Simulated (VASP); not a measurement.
Set up this calculation in VASP 6.6.1, as the native input.

| Item | Value |
| --- | --- |
| Task | single point |
| Functional | PBE |
| Potentials or basis | VASP PAW PBE potentials, release 64 (Ti_sv, Si) |
| Cutoff | 500 eV |
| k mesh | 6 × 6 × 6 |
| Occupations | gaussian, width 0.1 eV |
| Spin | no spin polarisation |
| Dipole correction | no |
| Further INCAR settings | ALGO = Normal; EDIFF = 1e-06; NBANDS = 17 |

The structure of TiSi2 lies in POSCAR:

```
TiSi2
1.0
    4.7234642500      0.0000000000      0.0000000000
   -2.3617321200      4.0906400300      0.0000000000
    0.0000000000      0.0000000000      2.8954835800
Ti Si
1 2
Direct
    0.0000000000      0.0000000000      0.0000000000
    0.3333333300      0.6666666700      0.5000000000
    0.6666666700      0.3333333300      0.5000000000
```

One way to write it, as run:

INCAR

```
  PREC = Accurate
  ENCUT = 500
  EDIFF = 1E-6
  ISMEAR = 0
  SIGMA = 0.1
  LREAL = False
  LASPH = True
  NELM = 120
  ALGO = Normal
  ISIF = 2
  LWAVE = False
  LCHARG = False
  GGA = PE
  NBANDS = 17
  GGA_COMPAT = False
```

KPOINTS

```
regular mesh
0
Gamma
  6 6 6
```

Potentials or basis: VASP PAW PBE potentials, release 64 (Ti_sv, Si).

Launch:

```sh
$ cat potpaw_PBE.64/Ti_sv/POTCAR potpaw_PBE.64/Si/POTCAR > POTCAR
$ mpirun -np 1 vasp_std > vasp.out
```

It gave:

```yaml
Pressure: -18.7 GPa
Band_gap_on_the_k_mesh: zero (bands 10 and 11 overlap by 1.89 eV)
```

Caveat: the k points lie up to 0.36 Å⁻¹ apart, too coarse for converged energies and pressures of a metal.

It took 38 s on 1 thread of Intel(R) Xeon(R) Processor (Emerald Rapids) (shared host), peak memory 0.19 GiB.
